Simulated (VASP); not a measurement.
Set up this calculation in VASP 6.6.1, as the native input.

```yaml
Task: single point
Functional: PBE
Potentials_or_basis: VASP PAW PBE potentials, release 64 (B, N)
Cutoff: 520 eV
k_mesh: 1 × 1 × 1
Occupations: gaussian, width 0.05 eV
Spin: collinear spin
Dipole_correction: no
Further_INCAR_settings: LREAL = Auto; ALGO = Normal; EDIFF = 1e-06; NBANDS = 92; NELMDL = -8
```

The structure of B17N16 lies in POSCAR:

```
B17N16
1.0
   10.0400000000      0.0000000000      0.0000000000
   -5.0200000000      8.6948950000      0.0000000000
    0.0000000000      0.0000000000     12.0000000000
B N
17 16
Direct
    0.0007118608      0.0005398570      0.0802046667
   -0.0063123947      0.2463317843      0.1106010833
    0.0007722673      0.5001052917      0.0842415000
    0.0021896365      0.7510505877      0.0773362500
    0.2524751222      0.0007341089      0.0801472500
    0.2553805738      0.2496607492      0.0877017500
    0.2545561454      0.5047081075      0.0910648333
    0.2523574388      0.7513312122      0.0826329167
    0.5025011076      0.0012231315      0.0800276667
    0.5028836163      0.2509365553      0.0772120833
    0.5028455161      0.5014396379      0.0802650833
    0.5024107077      0.7516246027      0.0796854167
    0.7515172537      0.0003096070      0.0791831667
    0.7519534488      0.2514965391      0.0804769167
    0.7522474496      0.5011674092      0.0761755000
    0.7521131986      0.7511919350      0.0761852500
    0.1057002698      0.2840324121      0.2353304167
    0.1689891666      0.0845669787      0.0830670000
    0.1719720374      0.3350002501      0.1057515833
    0.1689127015      0.5840704229      0.0878238333
    0.1689728032      0.8343726980      0.0797809167
    0.4187809336      0.0843377637      0.0789331667
    0.4196273512      0.3345353797      0.0797155000
    0.4190156694      0.5845853228      0.0827183333
    0.4187044192      0.8343421053      0.0810373333
    0.6684926230      0.0843003855      0.0809267500
    0.6686030107      0.3346612006      0.0756031667
    0.6687918273      0.5844948099      0.0769644167
    0.6681610935      0.8337235815      0.0764958333
    0.9168181786      0.0817534887      0.0819756667
    0.9169915123      0.3351631043      0.0872468333
    0.9189718966      0.5846842314      0.0771020000
    0.9188627822      0.8342082337      0.0755514167
```

These files were run (other wordings do the same):

INCAR

```
SYSTEM = B17N16
PREC = Accurate
ENCUT = 520
EDIFF = 1E-6
ISMEAR = 0
SIGMA = 0.05
LREAL = Auto
LASPH = .True.
NELM = 200
ALGO = Normal
ISIF = 2
LWAVE = .False.
LCHARG = .False.
ISPIN = 2
MAGMOM = 0 0.06 0 0 0 0 0 0 0 0 0 0 0 0 0 0 0.18 0 0 0 0 0 0 0 0 0 0 0 0 0 0 0 0
LORBIT = 11
GGA = PE
NBANDS = 92
GGA_COMPAT = .False.
NELMDL = -8
```

KPOINTS

```
Automatic mesh
0
Gamma
  1 1 1
  0 0 0
```

Potentials or basis: VASP PAW PBE potentials, release 64 (B, N).

Command:

```console
$ cat potpaw_PBE.64/B/POTCAR potpaw_PBE.64/N/POTCAR > POTCAR
$ mpirun -np 1 vasp_gam > vasp.out
```

Results of the run:

```yaml
Largest_force: 0.277 eV/Å
Band_gap_on_the_k_mesh: 1.20 eV
Net_moment: 1.00 μB per cell
Site_moments: B +0.01, +0.13, +0.00, -0.00, +0.30 (each value once); N +0.01, +0.03, +0.00, -0.00 (each value once) μB
Valence_electrons_inside_the_program's_atomic_spheres: B 2.16, 2.11, 2.15, 2.17, 1.58 (each value once); N 4.01, 3.98, 4.02 (each value once)
```

Caveat: the k points lie up to 0.72 Å⁻¹ apart.

Run time: 24 min on 1 thread of Intel Xeon 8259CL, on a shared host, peak memory 1.4 GiB.
